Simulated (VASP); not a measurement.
Write the native input for VASP 6.6.1 that does the following.

```yaml
Task: single point
Functional: PBE
Potentials_or_basis: VASP PAW PBE potentials, release 64 (Si)
Cutoff: 520 eV
k_mesh: 2 × 2 × 2
Occupations: gaussian, width 0.05 eV
Spin: no spin polarisation
Dipole_correction: no
Further_INCAR_settings: LREAL = Auto; ALGO = Normal; EDIFF = 1e-07; NBANDS = 48
```

The structure of Si (a cell with a defect) lies in POSCAR:

```
Si
1.0
    0.0000000000      5.4300000000      5.4300000000
    5.4300000000      0.0000000000      5.4300000000
    5.4300000000      5.4300000000      0.0000000000
Si
17
Direct
   -0.0288583794      0.0097088398      0.0094329650
    0.1187058011      0.1201339779      0.1199111418
    0.0023752302     -0.0100433702      0.5037013812
    0.1186906077      0.1201709024      0.6409524862
    0.0023788214      0.5039438306     -0.0102845304
    0.1186992634      0.6412298343      0.1199163904
    0.0023729282      0.5039502762      0.5037029466
    0.1445300184      0.6185650092      0.6183226519
    0.4978152855     -0.0029381215     -0.0031858195
    0.6021142726      0.1327063536      0.1324575506
    0.4977875691     -0.0029264273      0.5080461326
    0.6302833333      0.1203763352      0.6245302947
    0.4978063536      0.5082953039     -0.0031842541
    0.6302911602      0.6247815838      0.1201250460
    0.5180698895      0.4940534991      0.4938017495
    0.6302802026      0.6247901473      0.6245312155
    1.2151736648      0.2617082873      0.2613972376
```

The input as run:

INCAR

```
SYSTEM = Si
ALGO = Normal ; EDIFF = 1E-7
ENCUT = 520 ; GGA = PE
ISIF = 2 ; ISMEAR = 0
LASPH = .True. ; LCHARG = .False.
LREAL = Auto ; LWAVE = .False.
NBANDS = 48 ; NELM = 60
PREC = Accurate ; SIGMA = 0.05
```

KPOINTS

```
k-points
0
Gamma
  2 2 2
  0 0 0
```

Potentials or basis: VASP PAW PBE potentials, release 64 (Si).

Run with:

```console
$ cat potpaw_PBE.64/Si/POTCAR > POTCAR
$ mpirun -np 1 vasp_std > vasp.out
```

Results of the run:

```yaml
Pressure: 5.2 GPa
Largest_force: 0.164 eV/Å
Band_gap_on_the_k_mesh: zero (band 34 reaches 6.91 eV, above the bottom of band 35 at 6.73 eV)
```

Caveat: the k points lie up to 0.50 Å⁻¹ apart.

Wall time 2.8 min on 1 thread of Intel(R) Xeon(R) Platinum 8559C (Emerald Rapids) (shared host), peak memory 0.46 GiB.
